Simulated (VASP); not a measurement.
Here is a VASP 6.6.1 calculation.

Contents of INCAR:

```
SYSTEM = Cu3Ni2
ALGO = Fast ; EDIFF = 1E-6
ENCUT = 520 ; GGA = PE
ISIF = 2 ; ISMEAR = 0
LASPH = .True. ; LCHARG = .False.
LREAL = .False. ; LWAVE = .False.
NBANDS = 64 ; NELM = 60
PREC = Accurate ; SIGMA = 0.1
```

The input KPOINTS:

```
k-points
0
Gamma
  18 18 2
  0 0 0
```

The input POSCAR:

```
Cu3Ni2
1.0
    2.5181088413      0.0000000000      0.0000000000
   -1.2590544206      2.1807462261      0.0000000000
    0.0000000000      0.0000000000     20.8588399205
Cu Ni
6 4
Direct
    0.3333333333      0.6666666667      0.9490398866
    0.3333333333      0.6666666667      0.5509601134
    0.3333333333      0.6666666667      0.7500000000
    0.6666666667      0.3333333333      0.0509601134
    0.6666666667      0.3333333333      0.2500000000
    0.6666666667      0.3333333333      0.4490398866
    0.3333333333      0.6666666667      0.1503428780
    0.3333333333      0.6666666667      0.3496571220
    0.6666666667      0.3333333333      0.6503428780
    0.6666666667      0.3333333333      0.8496571220
```

Potentials or basis: VASP PAW PBE potentials, release 64 (Cu, Ni).

The run is started by

```sh
$ cat potpaw_PBE.64/Cu/POTCAR potpaw_PBE.64/Ni/POTCAR > POTCAR
$ mpirun -np 1 vasp_std > vasp.out
```

What does it give for the band gap on the k mesh?

Zero (bands 53 and 54 overlap by 4.70 eV).

Predict the largest force.

0.012 eV/Å.

Stress tensor (GPa, compression positive):
```
0.31 0.00 0.00
0.00 0.31 0.00
0.00 0.00 0.18
```

Spin polarisation is off, so any magnetic state and its effect on volume and gap are missing.

The PBE single point behind this (10 atoms in its input) took 24 min (wall time) on one MPI rank of AMD EPYC 7571. The host was shared, so the time is rough.
